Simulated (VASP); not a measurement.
# GdO in VASP: further runs

GdO is run at these levels: PBE+U; tasks: single point.

All numbers are computed with VASP 6.6.1; they aren't measurements. Logs are shortened: lines on timing, memory, paths and dates and some standing lists are left out, and cuts for length are marked.

## Step 1: The cell of the first run

Symmetry: F-43m, No. 216, cubic system. The conventional cell has a = 5.433 Å, b = 5.433 Å, c = 5.433 Å, α = 90.00°, β = 90.00°, γ = 90.00°. Within 3.1 Å of Gd (site symmetry -43m) lie 4 O at 2.35 Å. O (site symmetry -43m) has 4 Gd at 2.35 Å within 3.1 Å.

## Step 2: Single point, PBE+U, collinear spin, ferromagnetic start (20.04 Å³/atom)

Contents of INCAR:

```
ALGO = Normal ; EDIFF = 1E-6
ENCUT = 520 ; GGA = PE
ISIF = 2 ; ISMEAR = 0
ISPIN = 2 ; LASPH = True
LCHARG = False ; LDAU = True
LDAUJ = 0 0 ; LDAUL = 3 -1
LDAUPRINT = 1 ; LDAUTYPE = 2
LDAUU = 6 0 ; LMAXMIX = 6
LORBIT = 11 ; LREAL = False
LWAVE = False ; MAGMOM = 7.72 0.02
NBANDS = 23 ; NELM = 150
PREC = Accurate ; SIGMA = 0.05
```

Contents of KPOINTS:

```
k-points
0
Gamma
  10 10 10
```

Contents of POSCAR:

```
GdO
1.0
    0.0000000000      2.7163018074      2.7163018074
    2.7163018074      0.0000000000      2.7163018074
    2.7163018074      2.7163018074      0.0000000000
Gd O
1 1
Direct
    0.0000000000      0.0000000000      0.0000000000
    0.2500000000      0.2500000000      0.2500000000
```

Potentials or basis: VASP PAW PBE potentials, release 64 (Gd, O).

The run is started by

```
> cat potpaw_PBE.64/Gd/POTCAR potpaw_PBE.64/O/POTCAR > POTCAR
> mpirun -np 1 vasp_std > vasp.out
```

OUTCAR:

```text
EDIFF = 1E-6
   ENCUT = 520
   GGA = PE
   ISIF = 2
   ISMEAR = 0
   ISPIN = 2
   LASPH = True
   LORBIT = 11
   LREAL = False
   NELM = 150
   PREC = Accurate

 ion  position               nearest neighbor table
   1  0.000  0.000  0.000-   2 2.35   2 2.35   2 2.35   2 2.35
   2  0.250  0.250  0.250-   1 2.35   1 2.35   1 2.35   1 2.35

  LATTYP: Found a face centered cubic cell.
 ALAT       =     5.4326036148

  Lattice vectors:

 A1 = (   0.0000000000,   2.7163018074,   2.7163018074)
 A2 = (   2.7163018074,   0.0000000000,   2.7163018074)
 A3 = (   2.7163018074,   2.7163018074,   0.0000000000)

Analysis of symmetry for initial positions (statically):
=====================================================================
 Subroutine PRICEL returns:
 Original cell was already a primitive cell.

 Routine SETGRP: Setting up the symmetry group for a
 face centered cubic supercell.

 Subroutine GETGRP returns: Found 24 space group operations
 (whereof 24 operations were pure point group operations)
 out of a pool of 48 trial point group operations.

The static configuration has the point symmetry T_d .

Analysis of symmetry for dynamics (positions and initial velocities):
=====================================================================
 Subroutine PRICEL returns:
 Original cell was already a primitive cell.

 Routine SETGRP: Setting up the symmetry group for a
 face centered cubic supercell.

 Subroutine GETGRP returns: Found 24 space group operations
 (whereof 24 operations were pure point group operations)
 out of a pool of 48 trial point group operations.

The dynamic configuration has the point symmetry T_d .

Analysis of structural, dynamic, and magnetic symmetry:
=====================================================================
 Subroutine PRICEL returns:
 Original cell was already a primitive cell.

 Routine SETGRP: Setting up the symmetry group for a
[... 183 lines left out ...]
  o =  0.9918  v =  0.0000 -0.0000 -0.0000 -0.0131  0.6123  0.0000 -0.7905  0.0000  0.0000  0.0000  0.0000  0.0000  0.0000  0.0000      0.0000  0.0000  0.0000  0.0000  0.0000  0.0000  0.0000  0.0000  0.0000  0.0000  0.0000  0.0000  0.0000  0.0000
  o =  0.9918  v = -0.7906  0.0000 -0.6124  0.0000 -0.0000  0.0000 -0.0000  0.0000  0.0000  0.0000  0.0000  0.0000  0.0000  0.0000      0.0000  0.0000  0.0000  0.0000  0.0000  0.0000  0.0000  0.0000  0.0000  0.0000  0.0000  0.0000  0.0000  0.0000
  o =  0.9920  v =  0.0000 -0.0000 -0.0000 -0.0000  0.7905  0.0087  0.6123  0.0000  0.0000  0.0000  0.0000  0.0000  0.0000  0.0000      0.0000  0.0000  0.0000  0.0000  0.0000  0.0000  0.0000  0.0000  0.0000  0.0000  0.0000  0.0000  0.0000  0.0000
  o =  0.9920  v = -0.6124 -0.0000  0.7906 -0.0000  0.0000 -0.0000  0.0000  0.0000  0.0000  0.0000  0.0000  0.0000  0.0000  0.0000      0.0000  0.0000  0.0000  0.0000  0.0000  0.0000  0.0000  0.0000  0.0000  0.0000  0.0000  0.0000  0.0000  0.0000
  o =  0.9920  v =  0.0000 -0.0000 -0.0000 -0.0000  0.0069 -1.0000  0.0053  0.0000  0.0000  0.0000  0.0000  0.0000  0.0000  0.0000      0.0000  0.0000  0.0000  0.0000  0.0000  0.0000  0.0000  0.0000  0.0000  0.0000  0.0000  0.0000  0.0000  0.0000
  o =  0.9981  v =  0.0000 -1.0000 -0.0000 -0.0000 -0.0000  0.0000  0.0000  0.0000  0.0000  0.0000  0.0000  0.0000  0.0000  0.0000      0.0000  0.0000  0.0000  0.0000  0.0000  0.0000  0.0000  0.0000  0.0000  0.0000  0.0000  0.0000  0.0000  0.0000

 number of electron      23.9999990 magnetization       7.9258728

 Free energy of the ion-electron system (eV)
  ---------------------------------------------------
  ext. energy  EPLUGINS =         0.00000000
  ---------------------------------------------------
  free energy    TOTEN  =       -21.68956057 eV

  energy without entropy =      -21.68797628  energy(sigma->0) =      -21.68876842

 E-fermi :   3.9560     XC(G=0): -10.0019

 val. band max:        3.9282387810   @ k =  -0.4000   0.1000   0.0000
 cond. band min:       3.9614910895   @ k =   0.4000   0.1000   0.0000
 fundamental gap:      0.0332523085
 Fermi energy:         3.9560120845

 spin component 1

 k-point     1 :       0.0000    0.0000    0.0000
  band No.  band energies     occupation
      1     -42.0123      1.00000
      2     -19.1992      1.00000
      3     -19.1992      1.00000
      4     -19.1992      1.00000
      5     -15.3665      1.00000
      6      -4.5819      1.00000
[... 1241 lines left out ...]
     22      14.3517      0.00000
     23      15.6970      0.00000

 [... further k-points ...]

------------------------ aborting loop because EDIFF is reached ----------------------------------------

  FORCE on cell =-STRESS in cart. coord.  units (eV):
  Direction    XX          YY          ZZ          XY          YZ          ZX
  --------------------------------------------------------------------------------------
  -------------------------------------------------------------------------------------
  Total       -0.4628921     -0.4628921     -0.4628921     -0.0000000      0.0000000     -0.0000000
  in kB      -18.5023253    -18.5023253    -18.5023253     -0.0000000      0.0000000     -0.0000000
  external PRESSURE =     -18.5023253 kB  Pullay stress =       0.0000000 kB

 VOLUME and BASIS-vectors are now :
 -----------------------------------------------------------------------------
  energy-cutoff  :      520.00
  volume of cell :       40.08
      direct lattice vectors                 reciprocal lattice vectors
     0.000000000  2.716301807  2.716301807    -0.184073802  0.184073802  0.184073802
     2.716301807  0.000000000  2.716301807     0.184073802 -0.184073802  0.184073802
     2.716301807  2.716301807  0.000000000     0.184073802  0.184073802 -0.184073802

 POSITION                                       TOTAL-FORCE (eV/Angst)
 -----------------------------------------------------------------------------------
      0.00000      0.00000      0.00000         0.000000      0.000000      0.000000
      1.35815      1.35815      1.35815        -0.000000     -0.000000     -0.000000
 -----------------------------------------------------------------------------------
    total drift:                               -0.000000     -0.000000     -0.000000

  FREE ENERGIE OF THE ION-ELECTRON SYSTEM (eV)
  ---------------------------------------------------
  free  energy   TOTEN  =       -21.6895605713 eV

  energy  without entropy=      -21.6879762786  energy(sigma->0) =      -21.68876842

 total charge

# of ion       s       p       d       f       tot
--------------------------------------------------
    1        2.034   5.639   0.502   6.972  15.147
    2        1.567   3.428   0.000   0.000   4.995
--------------------------------------------------
tot          3.601   9.068   0.502   6.972  20.142

 magnetization (x)

# of ion       s       p       d       f       tot
--------------------------------------------------
    1        0.005  -0.058   0.204   6.915   7.066
    2        0.005   0.001   0.000   0.000   0.006
--------------------------------------------------
tot          0.010  -0.057   0.204   6.915   7.072
```

stdout:

```text
POSCAR found type information on POSCAR GdO
 POSCAR found :  2 types and       2 ions
 scaLAPACK will be used
 LDA part: xc-table for (Slater+PW92), standard interpolation
 POSCAR, INCAR and KPOINTS ok, starting setup
 FFT: planning ... GRIDC
 FFT: planning ... GRID_SOFT
 FFT: planning ... GRID
 WAVECAR not read
 entering main loop
```

Wall time 68 s (1 thread of AMD EPYC 9R45 (Zen 5), shared host); peak memory 0.22 GiB.

What came out:

| Quantity | Value |
| --- | --- |
| Free energy | -21.6896 eV |
| Pressure | -1.9 GPa |
| Net moment | 7.93 μB per cell |
| Site moments | Gd +7.07; O +0.01 μB |
| Valence electrons inside the program's atomic spheres | Gd 15.15; O 5.00 |

Levels at points of the mesh, in eV from the Fermi level:
Spin up:
```
           k point  band 14  band 15  band 16  band 17  band 18  band 19
(0.00, 0.00, 0.00)    -5.51    -5.51    -2.43     2.43     2.43     4.27
(0.50, 0.00, 0.00)    -5.11    -5.11     0.04     2.30     2.30     2.83
(0.50, 0.50, 0.00)    -4.42    -4.42    -1.00     0.94     3.93     4.36
```
Spin down:
| k point | band 4 | band 5 | band 6 | band 7 | band 8 | band 9 | band 10 | band 11 | band 12 | band 13 |
| --- | --- | --- | --- | --- | --- | --- | --- | --- | --- | --- |
| (0.00, 0.00, 0.00) | -20.75 | -19.21 | -5.36 | -5.36 | -5.36 | -1.07 | 2.68 | 2.68 | 2.68 | 2.96 |
| (0.50, 0.00, 0.00) | -20.84 | -18.11 | -4.99 | -4.98 | -4.98 | 1.40 | 2.37 | 2.58 | 2.58 | 2.89 |
| (0.50, 0.50, 0.00) | -20.98 | -17.80 | -5.90 | -4.31 | -4.31 | 0.95 | 1.42 | 2.74 | 2.80 | 2.80 |

Eigenvalues of the final occupation matrices:
```csv
site,spin,trace,eigenvalues
site 1 f,1,6.95,0.99 0.99 0.99 0.99 0.99 0.99 1.00
site 1 f,2,0.03,0.00 0.00 0.00 0.00 0.00 0.00 0.01
```

Caveat: spin-orbit coupling is left out, which moves the levels of the heavy elements; a cell with one magnetic atom can't hold antiferromagnetic order, which such compounds often take. The state reached can hang on the start; a lower one may exist.

## Step 3: Single point, PBE+U, collinear spin, ferromagnetic start (atom 1 (Gd) moved 0.05 Å along y)

Contents of INCAR:

```
SYSTEM = GdO
PREC = Accurate ; ENCUT = 520
EDIFF = 1E-6 ; ISMEAR = 0
SIGMA = 0.05 ; LREAL = .FALSE.
LASPH = .TRUE. ; NELM = 150
ALGO = Normal ; ISIF = 2
LWAVE = .FALSE. ; LCHARG = .FALSE.
ISPIN = 2 ; MAGMOM = 7.72 0
LORBIT = 11 ; LMAXMIX = 6
LDAU = .TRUE. ; LDAUTYPE = 2
LDAUL = 3 -1 ; LDAUU = 6 0
LDAUJ = 0 0 ; LDAUPRINT = 1
GGA = PE ; NBANDS = 23
```

Contents of KPOINTS:

```
Automatic mesh
0
G
  10 10 10
  0 0 0
```

Contents of POSCAR:

```
GdO
1.0
    0.0000000000      2.6984308834      2.6984308834
    2.6984308834      0.0000000000      2.6984308834
    2.6984308834      2.6984308834      0.0000000000
Gd O
1 1
Direct
    0.0092646434     -0.0092646434      0.0092646434
    0.2500000000      0.2500000000      0.2500000000
```

Potentials or basis: VASP PAW PBE potentials, release 64 (Gd, O).

The run is started by

```
> cat potpaw_PBE.64/Gd/POTCAR potpaw_PBE.64/O/POTCAR > POTCAR
> mpirun -np 1 vasp_std > vasp.out
```

OUTCAR:

```text
SYSTEM = GdO
   PREC = Accurate
   ENCUT = 520
   EDIFF = 1E-6
   ISMEAR = 0
   LREAL = .FALSE.
   LASPH = .TRUE.
   NELM = 150
   ISIF = 2
   ISPIN = 2
   LORBIT = 11
   GGA = PE

 ion  position               nearest neighbor table
   1  0.009  0.991  0.009-   2 2.31   2 2.31   2 2.37   2 2.37
   2  0.250  0.250  0.250-   1 2.31   1 2.31   1 2.37   1 2.37

  LATTYP: Found a face centered cubic cell.
 ALAT       =     5.3968617668
[... 1511 lines left out ...]
  external PRESSURE =       1.7926917 kB  Pullay stress =       0.0000000 kB

 VOLUME and BASIS-vectors are now :
 -----------------------------------------------------------------------------
  energy-cutoff  :      520.00
  volume of cell :       39.30
      direct lattice vectors                 reciprocal lattice vectors
     0.000000000  2.698430883  2.698430883    -0.185292869  0.185292869  0.185292869
     2.698430883  0.000000000  2.698430883     0.185292869 -0.185292869  0.185292869
     2.698430883  2.698430883  0.000000000     0.185292869  0.185292869 -0.185292869

 POSITION                                       TOTAL-FORCE (eV/Angst)
 -----------------------------------------------------------------------------------
      2.69843      0.05000      2.69843         0.000000     -0.099223      0.000000
      1.34922      1.34922      1.34922         0.000000      0.099223      0.000000
 -----------------------------------------------------------------------------------
    total drift:                               -0.000000     -0.000237     -0.000000

  FREE ENERGIE OF THE ION-ELECTRON SYSTEM (eV)
  ---------------------------------------------------
  free  energy   TOTEN  =       -21.6912191922 eV

  energy  without entropy=      -21.6901185621  energy(sigma->0) =      -21.69066888

 total charge

# of ion       s       p       d       f       tot
--------------------------------------------------
    1        2.035   5.642   0.512   6.974  15.163
    2        1.568   3.436   0.000   0.000   5.004
--------------------------------------------------
tot          3.604   9.078   0.512   6.974  20.168

 magnetization (x)

# of ion       s       p       d       f       tot
--------------------------------------------------
    1        0.005  -0.058   0.204   6.913   7.064
    2        0.004  -0.002   0.000   0.000   0.002
--------------------------------------------------
tot          0.009  -0.059   0.204   6.913   7.067
```

OSZICAR:

```text
N       E                     dE             d eps       ncg     rms          rms(c)
DAV:   1     0.165005837332E+03    0.16501E+03   -0.87499E+03 22576   0.551E+03
DAV:   2     0.298918784452E+01   -0.16202E+03   -0.13843E+03 22433   0.514E+02
DAV:   3    -0.166788638431E+02   -0.19668E+02   -0.19308E+02 23642   0.119E+02
DAV:   4    -0.188653823406E+02   -0.21865E+01   -0.21713E+01 29327   0.264E+01
DAV:   5    -0.189362361615E+02   -0.70854E-01   -0.70807E-01 24664   0.609E+00    0.404E+01
DAV:   6    -0.217894148985E+02   -0.28532E+01   -0.19012E+01 25840   0.142E+02    0.783E+01
DAV:   7    -0.216790277085E+02    0.11039E+00   -0.27542E+00 25179   0.168E+01    0.557E+01
DAV:   8    -0.216082086129E+02    0.70819E-01   -0.62627E-01 30331   0.163E+01    0.287E+01
DAV:   9    -0.216613245367E+02   -0.53116E-01   -0.30517E-01 24103   0.126E+01    0.942E+00
DAV:  10    -0.216902024968E+02   -0.28878E-01   -0.44968E-02 25938   0.475E+00    0.243E+00
DAV:  11    -0.216905564194E+02   -0.35392E-03   -0.12526E-02 27476   0.135E+00    0.146E+00
DAV:  12    -0.216913346191E+02   -0.77820E-03   -0.22554E-03 23673   0.568E-01    0.108E+00
DAV:  13    -0.216911497208E+02    0.18490E-03   -0.88636E-04 28635   0.548E-01    0.203E-01
DAV:  14    -0.216911857635E+02   -0.36043E-04   -0.11025E-04 22340   0.643E-02    0.911E-02
DAV:  15    -0.216912154337E+02   -0.29670E-04   -0.21344E-05 24989   0.719E-02    0.694E-02
DAV:  16    -0.216912187492E+02   -0.33155E-05   -0.25808E-06 20908   0.292E-02    0.184E-02
DAV:  17    -0.216912191922E+02   -0.44300E-06   -0.74826E-07 16521   0.848E-03
   1 F= -.21691219E+02 E0= -.21690669E+02  d E =-.110063E-02  mag=     7.9033
```

It took 8.3 min on 1 thread of Oxide Virtual Turin-like, shared host; peak memory 0.35 GiB.

What came out:

```yaml
Free_energy: -21.6912 eV
Pressure: 0.2 GPa
Largest_force: 0.099 eV/Å
Net_moment: 7.90 μB per cell
Site_moments: Gd +7.06; O +0.00 μB
Valence_electrons_inside_the_program's_atomic_spheres: Gd 15.16; O 5.00
```

Forces on the atoms (eV/Å):
```
Gd   0.000 -0.099  0.000
O    0.000  0.099  0.000
```

Stress tensor (GPa, compression positive):
```
0.13 0.00 0.51
0.00 0.29 0.00
0.51 0.00 0.13
```

Levels at points of the mesh, in eV from the Fermi level:
Spin up:
| k point | band 13 | band 14 | band 15 | band 16 | band 17 | band 18 | band 19 | band 20 |
| --- | --- | --- | --- | --- | --- | --- | --- | --- |
| (0.00, 0.00, 0.00) | -5.68 | -5.64 | -5.59 | -2.46 | 2.41 | 2.43 | 4.15 | 4.36 |
| (0.50, 0.00, 0.00) | -5.44 | -5.30 | -5.25 | 0.10 | 2.21 | 2.46 | 2.87 | 4.46 |
| (0.00, 0.50, 0.00) | -5.42 | -5.21 | -5.15 | -0.08 | 2.12 | 2.39 | 2.83 | 4.28 |
| (0.50, 0.50, 0.00) | -6.22 | -4.51 | -4.50 | -1.04 | 0.91 | 3.97 | 4.42 | 4.43 |
| (0.50, 0.00, 0.50) | -6.22 | -4.54 | -4.47 | -1.06 | 0.94 | 3.97 | 4.37 | 4.49 |
Spin down:
| k point | band 6 | band 7 | band 8 | band 9 | band 10 | band 11 |
| --- | --- | --- | --- | --- | --- | --- |
| (0.00, 0.00, 0.00) | -5.53 | -5.51 | -5.47 | -1.11 | 2.69 | 2.69 |
| (0.50, 0.00, 0.00) | -5.18 | -5.11 | -5.09 | 1.42 | 2.39 | 2.58 |
| (0.00, 0.50, 0.00) | -5.11 | -5.08 | -5.02 | 1.30 | 2.33 | 2.55 |
| (0.50, 0.50, 0.00) | -6.05 | -4.41 | -4.40 | 0.90 | 1.37 | 2.75 |
| (0.50, 0.00, 0.50) | -6.04 | -4.41 | -4.39 | 0.86 | 1.42 | 2.76 |

Eigenvalues of the final occupation matrices:
```csv
site,spin,trace,eigenvalues
site 1 f,1,6.95,0.99 0.99 0.99 0.99 0.99 0.99 1.00
site 1 f,2,0.03,0.00 0.00 0.00 0.00 0.00 0.00 0.01
```

Caveat: the cell differs from its parent crystal (atom 1 (Gd) moved 0.05 Å along y); spin-orbit coupling is left out, which moves the levels of the heavy elements; a cell with one magnetic atom can't hold antiferromagnetic order, which such compounds often take. The state reached can hang on the start; a lower one may exist.
